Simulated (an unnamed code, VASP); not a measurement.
# InGaAs2 in VASP and in the unnamed code

```
In Ga As
1.0
     2.05555    1.18677    6.74001
    -2.05555    1.18677    6.74001
     0.00000   -2.37355    6.74001
In Ga As
1 1 2
Direct
  0.62429 0.62429 0.62429
  0.12504 0.12504 0.12504
  0.00533 0.00533 0.00533
  0.49534 0.49534 0.49534
```

Alike in both runs: functional LDA; k mesh 12 × 12 × 12; occupations gaussian, width 0.1 eV; no spin polarisation.

The unnamed code relaxed the structure, and its values are those at the end. VASP's run is a single point on that final structure, the one shown.

|  | VASP | unnamed code |
| --- | --- | --- |
| version | VASP 6.6.1 | unnamed code |
| potentials or method | VASP PAW LDA potentials, release 64 (In_d, Ga_d, As), cutoff 500 eV | scalar-relativistic, plane waves, PAW |
| valence electrons in the cell | 36 | 56 |

|  | VASP | unnamed code | unnamed code less VASP |
| --- | --- | --- | --- |
| gap on the k mesh at the Fermi level (eV) | none | none | - |
| pressure (GPa) | 0.2 | 0.0 | -0.21 |

LDA's correlation is that of Perdew and Zunger in VASP and of Perdew and Wang (1992) in the unnamed code. A gap of «none» marks a metal or a gap that the smearing closes. VASP's potentials hold 36 valence electrons a cell and the unnamed code's 56, so a difference there can come from the potentials and not from the codes.

Time and hardware:

- unnamed code: 148 s of wall time on 2 threads of an Intel Xeon Platinum 8488C (Sapphire Rapids), started by `dft run input.yaml --threads 2 --pin off --max-ram 6144MiB --backend cpu --events-out ev --progress --plain --runs-dir out`.

Each run was timed once on a host shared with other jobs, which can slow it. The unnamed code's time covers its whole relaxation, of 6 steps. The unnamed code was a development build. These times show the scale of the cost.
